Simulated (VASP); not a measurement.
# Li7CaNb8O24 (a cell with a defect) in VASP: further runs

Li7CaNb8O24 (a cell with a defect) is run at these levels: PBE, PBE0; tasks: single point.

Program: VASP 6.6.1. These are calculated values, not measurements. Logs are shortened: lines on timing, memory, paths and dates and some standing lists are left out, and cuts for length are marked.

## Step 1: The cell of the first run

The cell holds a defect, 40 atoms: a = 5.550 Å, b = 11.101 Å, c = 11.101 Å, α = 55.75°, β = 55.75°, γ = 55.75°.

## Step 2: Single point, PBE, collinear spin

The input, INCAR:

```
SYSTEM = Li7CaNb8O24
PREC     = Accurate       ! precision mode
ENCUT    = 650            ! plane-wave cutoff, eV
EDIFF    = 1E-6           ! SCF threshold, eV
ISMEAR   = 0              ! smearing method
SIGMA    = 0.01           ! smearing width, eV
LREAL    = Auto         
LASPH    = .True.         ! aspherical terms in the spheres
NELM     = 200            ! most SCF steps
ALGO     = Normal         ! electronic algorithm
ISIF     = 2              ! what is computed and relaxed
LWAVE    = .False.        ! write WAVECAR
LCHARG   = .False.        ! write CHGCAR
ISPIN    = 2              ! spin polarisation
MAGMOM   = 0 0 0 0 0 0 0 0.03 0.04 0.07 0.09 0.07 0.06 0.09 0.06 0 0 0.01 0 -0.01 0 -0.01 0 0 0 -0.01 0.01 0 -0.01 0 0 -0.01 0 -0.01 0 0.01 0 0 0 0 ! initial moments
LORBIT   = 11             ! projections on sites
NUPDOWN  = 1.0            ! fixed moment
LMAXMIX  = 4              ! l up to which the mixer works
GGA      = PE             ! functional
NBANDS   = 170            ! bands
GGA_COMPAT= .False.      
ISYM     = -1
```

The input, KPOINTS:

```
explicit points
1
Reciprocal
  0.25000000   0.25000000   0.25000000 1
```

The input, POSCAR:

```
Li7CaNb8O24
1.0
    2.5949501400      1.4981951600      4.6722232500
   -5.1899002700      2.9963903200      9.3444465000
    0.0000000000     -5.9927806400      9.3444465000
Li Nb O Ca
7 8 24 1
Direct
    0.7204536132      0.3610508443      0.3647377818
    0.2108446359      0.1153985386      0.1110559846
    0.7376656434      0.3611243175      0.8522688470
    0.2191745744      0.1155790248      0.6051157013
    0.7085661960      0.8582918133      0.3702671326
    0.2061836140      0.6106046934      0.1166534362
    0.7164562442      0.8505244115      0.8628691342
    1.0264407230      0.4987970262      0.4956424847
    0.5074403635      0.2471564208      0.2508579824
    0.9874433190      0.4960017660      1.0153251086
    0.5133417585      0.2394204979      0.7614180039
    0.9787725937      1.0135947653      0.5011693818
    0.4998534337      0.7610640264      0.2444278998
    0.9974760230      1.0023527084      1.0026485346
    0.4781064580      0.7490207589      0.7599068275
    0.2941056574      0.3192423580      0.4404166865
    0.6237718409      0.4472100091      0.1410199525
    0.8887066324      0.1453700317      0.3119865299
    0.3901820246      0.0716488952      0.3888381432
    0.7807350888      0.1944278513      0.0670738819
    0.1369385916      0.3859166111      0.1957543136
    0.2676743261      0.3228872344      0.9407242918
    0.6848412134      0.4276907070      0.6417662353
    0.8968573682      0.1374476166      0.8168999660
    0.3971922134      0.0623389857      0.8878876202
    0.7886349593      0.1904690984      0.5698312583
    0.1663872431      0.3888494432      0.6897519985
    0.2866619009      0.8406733797      0.4223534804
    0.6356658270      0.9492170716      0.1282172205
    0.8863084656      0.6387488892      0.3245517682
    0.3950900234      0.5736887395      0.3897241838
    0.7870654407      0.6908091095      0.0720039000
    0.1370402985      0.8840161851      0.1924596296
    0.2592575054      0.8237815188      0.9393174383
    0.6414553038      0.9435723813      0.6301657185
    0.8440787538      0.6430964696      0.8388420983
    0.3822305901      0.5657343791      0.8818972967
    0.7770874884      0.6900779476      0.5757208768
    0.1336528344      0.8773891845      0.6910385975
    0.2356392955      0.6184542893      0.6201326724
```

Potentials or basis: VASP PAW PBE potentials, release 64 (Li_sv, Nb_sv, O, Ca_sv).

Started as:

```
$ cat potpaw_PBE.64/Li_sv/POTCAR potpaw_PBE.64/Nb_sv/POTCAR potpaw_PBE.64/O/POTCAR potpaw_PBE.64/Ca_sv/POTCAR > POTCAR
$ mpirun -np 1 vasp_std > vasp.out
```

OUTCAR:

```text
SYSTEM = Li7CaNb8O24
   PREC = Accurate
   ENCUT = 650
   EDIFF = 1E-6
   ISMEAR = 0
   LREAL = Auto
   LASPH = .True.
   NELM = 200
   ISIF = 2
   ISPIN = 2
   LORBIT = 11
   NUPDOWN = 1.0
   GGA = PE
   ISYM = -1

 ion  position               nearest neighbor table
   1  0.720  0.361  0.365-  21 2.05  26 2.05  31 2.07  16 2.25
   2  0.211  0.115  0.111-  18 1.99  29 2.05  22 2.06  20 2.28
   3  0.738  0.361  0.852-  37 2.06  20 2.08  27 2.09  23 2.16
   4  0.219  0.116  0.605-  16 2.04  24 2.05  35 2.08  26 2.24  19 2.27
   5  0.709  0.858  0.370-  19 2.05  38 2.05  33 2.12  28 2.17
   6  0.206  0.611  0.117-  30 2.04  17 2.04  34 2.11  32 2.22
   7  0.716  0.851  0.863-  25 2.06  39 2.06  32 2.07  36 2.13
   8  0.026  0.499  0.496-  16 1.89  30 1.90  23 1.91  31 2.09  27 2.14  38 2.16
   9  0.507  0.247  0.251-  19 1.87  20 1.91  21 1.94  18 2.07  16 2.12  17 2.12
  10  0.987  0.496  0.015-  17 1.88  22 1.94  36 1.96  21 2.04  32 2.08  37 2.14
  11  0.513  0.239  0.761-  25 1.88  27 1.93  26 1.97  24 2.04  22 2.07  23 2.17
  12  0.979  0.014  0.501-  35 1.88  18 1.92  28 1.97  26 2.00  39 2.11  19 2.18
  13  0.500  0.761  0.244-  33 1.89  32 1.91  31 1.95  28 2.06  29 2.06  30 2.18
  14  0.997  0.002  0.003-  29 1.89  24 1.92  34 1.93  33 2.08  20 2.09  25 2.12
  15  0.478  0.749  0.760-  37 1.89  39 1.90  38 1.96  34 2.03  36 2.11  35 2.19
  16  0.294  0.319  0.440-   8 1.89   4 2.04   9 2.12   1 2.25
  17  0.624  0.447  0.141-  10 1.88   6 2.04   9 2.12
  18  0.889  0.145  0.312-  12 1.92   2 1.99   9 2.07
  19  0.390  0.072  0.389-   9 1.87   5 2.05  12 2.18   4 2.27
  20  0.781  0.194  0.067-   9 1.91   3 2.08  14 2.09   2 2.28
  21  0.137  0.386  0.196-   9 1.94  10 2.04   1 2.05
  22  0.268  0.323  0.941-  10 1.94   2 2.06  11 2.07
  23  0.685  0.428  0.642-   8 1.91   3 2.16  11 2.17  40 2.22
  24  0.897  0.137  0.817-  14 1.92  11 2.04   4 2.05
  25  0.397  0.062  0.888-  11 1.88   7 2.06  14 2.12
  26  0.789  0.190  0.570-  11 1.97  12 2.00   1 2.05   4 2.24
  27  0.166  0.389  0.690-  11 1.93   3 2.09   8 2.14  40 2.41
  28  0.287  0.841  0.422-  12 1.97  13 2.06   5 2.17  40 2.23
  29  0.636  0.949  0.128-  14 1.89   2 2.05  13 2.06
  30  0.886  0.639  0.325-   8 1.90   6 2.04  13 2.18
  31  0.395  0.574  0.390-  13 1.95   1 2.07   8 2.09  40 2.44
  32  0.787  0.691  0.072-  13 1.91   7 2.07  10 2.08   6 2.22
  33  0.137  0.884  0.192-  13 1.89  14 2.08   5 2.12
  34  0.259  0.824  0.939-  14 1.93  15 2.03   6 2.11
  35  0.641  0.944  0.630-  12 1.88   4 2.08  15 2.19
  36  0.844  0.643  0.839-  10 1.96  15 2.11   7 2.13  40 2.20
  37  0.382  0.566  0.882-  15 1.89   3 2.06  10 2.14
  38  0.777  0.690  0.576-  15 1.96   5 2.05   8 2.16  40 2.46
  39  0.134  0.877  0.691-  15 1.90   7 2.06  12 2.11
  40  0.236  0.618  0.620-  36 2.20  23 2.22  28 2.23  27 2.41  31 2.44  38 2.46

IMPORTANT INFORMATION: All symmetrisations will be switched off!
NOSYMM: (Re-)initialisation of all symmetry stuff for point group C_1.

----------------------------------------------------------------------------------------

                                     Primitive cell

  volume of cell :     435.9455

  direct lattice vectors                    reciprocal lattice vectors
     2.594950140  1.498195160  4.672223250     0.192681930  0.111244964  0.071343623
    -5.189900270  2.996390320  9.344446500    -0.096340965  0.055622482  0.035671811
     0.000000000 -5.992780640  9.344446500     0.000000000 -0.111244964  0.035671811

  length of vectors
     5.550497731 11.100995458 11.100995459     0.233648626  0.116824313  0.116824313

  position of ions in fractional coordinates (direct lattice)
     0.720453613  0.361050844  0.364737782
     0.210844636  0.115398539  0.111055985
     0.737665643  0.361124317  0.852268847
     0.219174574  0.115579025  0.605115701
     0.708566196  0.858291813  0.370267133
     0.206183614  0.610604693  0.116653436
[... 32 lines left out ...]
     0.133652834  0.877389184  0.691038597
     0.235639296  0.618454289  0.620132672

  ion indices of the primitive-cell ions
   primitive index   ion index
                 1           1
                 2           2
                 3           3
                 4           4
                 5           5
                 6           6
[... 32 lines left out ...]
                39          39
                40          40

----------------------------------------------------------------------------------------

 KPOINTS: explicit points

Read explicit list of k-points.

 Found      1 k-points:

 Following reciprocal coordinates:
            Coordinates               Weight
  0.250000  0.250000  0.250000      1.000000
   k-points           NKPTS =      1   k-points in BZ     NKDIM =      1   number of bands    NBANDS=    170
   number of dos      NEDOS =    301   number of ions     NIONS =     40
   total plane-waves  NPLWV = 442368
   dimension x,y,z NGX =    48 NGY =   96 NGZ =   96
   dimension x,y,z NGXF=    96 NGYF=  192 NGZF=  192
   ions per type =               7   8  24   1
   NGX,Y,Z   is equivalent  to a cutoff of  14.38, 14.38, 14.38 a.u.
   NGXF,Y,Z  is equivalent  to a cutoff of  28.75, 28.75, 28.75 a.u.
 SYSTEM =  Li7CaNb8O24
   PREC   = accura    normal or accurate (medium, high low for compatibility)
   ISTART =      0    job   : 0-new  1-cont  2-samecut
   ICHARG =      2    charge: 1-file 2-atom 10-const
   ISPIN  =      2    spin polarized calculation?
   LNONCOLLINEAR =      F non collinear calculations
   LSORBIT =      F    spin-orbit coupling
   LASPH  =      T    aspherical Exc in radial PAW
   ENCUT  =  650.0 eV  47.77 Ry    6.91 a.u.  11.54 23.08 23.08*2*pi/ulx,y,z
   NELM   =    200;   NELMIN=  2; NELMDL= -5     # of ELM steps
   EDIFF  = 0.1E-05   stopping-criterion for ELM
   LREAL  =      T    real-space projection
   EDIFFG = 0.1E-04   stopping-criterion for IOM
   NSW    =      0    number of steps for IOM
   IBRION =     -1    ionic relax: 0-MD 1-quasi-New 2-CG
   NFREE  =      0    steps in history (QN), initial steepest desc. (CG)
   ISIF   =      2    stress and relaxation
   ISYM   =     -1    0-nonsym 1-usesym 2-fastsym
   POTIM  = 0.5000    time-step for ionic-motion
   TEBEG  =    0.0;   TEEND  =   0.0 temperature during run
   PSTRESS=    0.0 pullay stress
   NELECT =     279.0000    total number of electrons
   NUPDOWN=       1.0000    fix difference up-down
   EMIN   =  10.00;   EMAX   =-10.00  energy-range for DOS
   EFERMI =   0.00;   METHOD = LEGACY
   ISMEAR =     0;   SIGMA  =   0.01  broadening in eV -4-tet -1-fermi 0-gaus
   EFERMI_NEDOS =   21; number of points for ismear=-14 and -15
   IALGO  =     38    algorithm
   IMIX   =      4    mixing-type and parameters
     AMIX     =   0.40;   BMIX     =  1.00
     AMIX_MAG =   1.60;   BMIX_MAG =  1.00
  volume/ion in A,a.u.               =      10.90        73.55
  Fermi-wavevector in a.u.,A,eV,Ry     =   1.410800  2.666026 27.080451  1.990357
  Thomas-Fermi vector in A             =   2.532717
   LORBIT       =     11    0 simple, 1 ext, 2 COOP (PROOUT), +10 PAW based schemes
   GGA     = PE    functional components
   LHFCALC =     F    Hartree Fock is set to
   AEXX    =    0.0000 exact exchange contribution
   IVDW    =     0    specifies the selected vdW correction
   LEPSILON=     F    determine dielectric tensor
   LRPA    =     F    only Hartree local field effects (RPA)
 spin polarized calculation
 Gauss-broadening in eV      SIGMA  =   0.01
  energy-cutoff  :      650.00
  volume of cell :      435.95
 maximum number of plane-waves:     16398
 NGX is ok and might be reduce to    48

 number of electron     278.9999999 magnetization       0.9998725

 Free energy of the ion-electron system (eV)
  ---------------------------------------------------
  ext. energy  EPLUGINS =         0.00000000
  ---------------------------------------------------
  free energy    TOTEN  =      -320.80262696 eV

  energy without entropy =     -320.80262696  energy(sigma->0) =     -320.80262696

 E-fermi :   3.6371     XC(G=0): -10.8070

 val. band max:        6.8545042861   @ k =   0.2500   0.2500   0.2500
 cond. band min:       7.0870859088   @ k =   0.2500   0.2500   0.2500
 fundamental gap:      0.2325816227
 Fermi energy:         7.0013021357

 spin component 1

 k-point     1 :       0.2500    0.2500    0.2500
  band No.  band energies     occupation
      1     -50.6145      1.00000
      2     -50.5861      1.00000
      3     -50.5771      1.00000
      4     -50.5716      1.00000
      5     -50.5361      1.00000
      6     -50.5287      1.00000
[... 143 lines left out ...]
    150       7.9784      0.00000
    151       8.0501      0.00000
 Fermi energy:         3.6371393381

 spin component 2

 k-point     1 :       0.2500    0.2500    0.2500
  band No.  band energies     occupation
      1     -50.5424      1.00000
      2     -50.5374      1.00000
      3     -50.5307      1.00000
      4     -50.4883      1.00000
      5     -50.4369      1.00000
      6     -50.4247      1.00000
[... 143 lines left out ...]
    150       8.0817      0.00000
    151       8.1610      0.00000
 [bands above 151 left out]

------------------------ aborting loop because EDIFF is reached ----------------------------------------

  FORCE on cell =-STRESS in cart. coord.  units (eV):
  Direction    XX          YY          ZZ          XY          YZ          ZX
  --------------------------------------------------------------------------------------
  -------------------------------------------------------------------------------------
  Total        8.4957152     11.2031837      2.6207873     -0.2617559      0.7711893      0.3976572
  in kB       31.2232635     41.1736914      9.6318593     -0.9619995      2.8342576      1.4614610
  external PRESSURE =      27.3429381 kB  Pullay stress =       0.0000000 kB

 VOLUME and BASIS-vectors are now :
 -----------------------------------------------------------------------------
  energy-cutoff  :      650.00
  volume of cell :      435.95
      direct lattice vectors                 reciprocal lattice vectors
     2.594950140  1.498195160  4.672223250     0.192681930  0.111244964  0.071343623
    -5.189900270  2.996390320  9.344446500    -0.096340965  0.055622482  0.035671811
     0.000000000 -5.992780640  9.344446500     0.000000000 -0.111244964  0.035671811

 POSITION                                       TOTAL-FORCE (eV/Angst)
 -----------------------------------------------------------------------------------
     -0.00428     -0.02456     10.14821         0.001539      0.006509     -0.000631
     -0.05178     -0.00387      3.10121         0.001157      0.002415     -0.002653
      0.04001     -2.92022     14.78503        -0.003026     -0.004035      0.003030
     -0.03110     -2.95164      7.75853        -0.001156     -0.000912     -0.004485
     -2.61575      1.41442     14.79078         0.003773      0.000518     -0.004235
     -2.63394      1.43943      7.75916         0.000353      0.003450     -0.002744
[... 32 lines left out ...]
     -4.20674     -1.31200     15.28055         0.010875      0.007239     -0.001066
     -2.59824     -1.51015     12.67487         0.006165      0.011846      0.008454
 -----------------------------------------------------------------------------------
    total drift:                                0.003935      0.012211      0.004701

  FREE ENERGIE OF THE ION-ELECTRON SYSTEM (eV)
  ---------------------------------------------------
  free  energy   TOTEN  =      -320.8026269649 eV

  energy  without entropy=     -320.8026269649  energy(sigma->0) =     -320.80262696

 total charge

# of ion       s       p       d       tot
------------------------------------------
    1        2.014   0.047   0.000   2.060
    2        2.015   0.048   0.000   2.063
    3        2.013   0.044   0.000   2.057
    4        2.013   0.045   0.000   2.059
    5        2.013   0.044   0.000   2.057
    6        2.014   0.045   0.000   2.059
[... 32 lines left out ...]
   39        1.565   3.499   0.000   5.064
   40        2.038   5.888   0.335   8.261
--------------------------------------------------
tot         71.363 139.443  17.015 227.821

 magnetization (x)

# of ion       s       p       d       tot
------------------------------------------
    1       -0.000   0.000   0.000   0.000
    2       -0.000   0.000   0.000   0.000
    3       -0.000   0.000   0.000   0.000
    4        0.000   0.000   0.000   0.000
    5        0.000   0.000   0.000   0.000
    6       -0.000   0.000   0.000   0.000
[... 32 lines left out ...]
   39       -0.000  -0.004   0.000  -0.004
   40       -0.000   0.000   0.001   0.001
--------------------------------------------------
tot          0.004  -0.042   0.844   0.806
```

Wall time 8.3 min (1 thread of Intel Xeon 6975P-C (Granite Rapids), shared host); peak memory 1.3 GiB.

Results:

```yaml
Free_energy: -320.8026 eV
Pressure: 2.7 GPa
Largest_force: 0.070 eV/Å
Net_moment: 1.00 μB per cell
Site_moments: Li +0.00; Nb +0.05, +0.07, +0.11, +0.14, +0.12, +0.10, +0.15 (each value once); O -0.00, +0.01, +0.00, -0.01 (each value once); Ca +0.00 μB
Valence_electrons_inside_the_program's_atomic_spheres: Li 2.06; Nb 10.44, 10.42, 10.43 (each value once); O 5.07, 5.08, 5.06, 5.09 (each value once); Ca 8.26
```

Forces in eV/Å, atoms in the order of the input:
```
Li   0.002  0.007 -0.001
Li   0.001  0.002 -0.003
Li  -0.003 -0.004  0.003
Li  -0.001 -0.001 -0.004
Li   0.004  0.001 -0.004
Li   0.000  0.003 -0.003
Li  -0.001 -0.009  0.003
Nb   0.010  0.000  0.008
Nb  -0.011  0.015  0.029
Nb  -0.009  0.000  0.017
Nb   0.012  0.019  0.011
Nb  -0.002  0.016  0.017
Nb   0.005  0.003  0.006
Nb   0.011 -0.003  0.023
Nb   0.012 -0.003  0.023
O   -0.028  0.005  0.000
O    0.015 -0.002 -0.005
O   -0.006 -0.016 -0.010
O   -0.010 -0.003 -0.009
O   -0.003 -0.011 -0.004
O    0.024  0.004  0.004
O    0.002  0.008 -0.004
O    0.051  0.006  0.010
O   -0.016 -0.002 -0.014
O   -0.008 -0.002 -0.004
O    0.003 -0.021  0.002
O    0.006  0.002 -0.029
O   -0.024  0.042  0.000
O    0.005 -0.011 -0.015
O    0.003 -0.021  0.005
O   -0.011  0.008 -0.016
O   -0.007 -0.006 -0.008
O    0.014  0.011  0.003
O   -0.005  0.013 -0.006
O    0.008 -0.006 -0.011
O   -0.036 -0.060  0.005
O   -0.017  0.007  0.003
O   -0.008 -0.010 -0.030
O    0.011  0.007 -0.001
Ca   0.006  0.012  0.008
```

Caveat: the total moment is fixed, so each spin has its own Fermi level and the state may be an excited one.

(Part 1 of 2 ends here.)
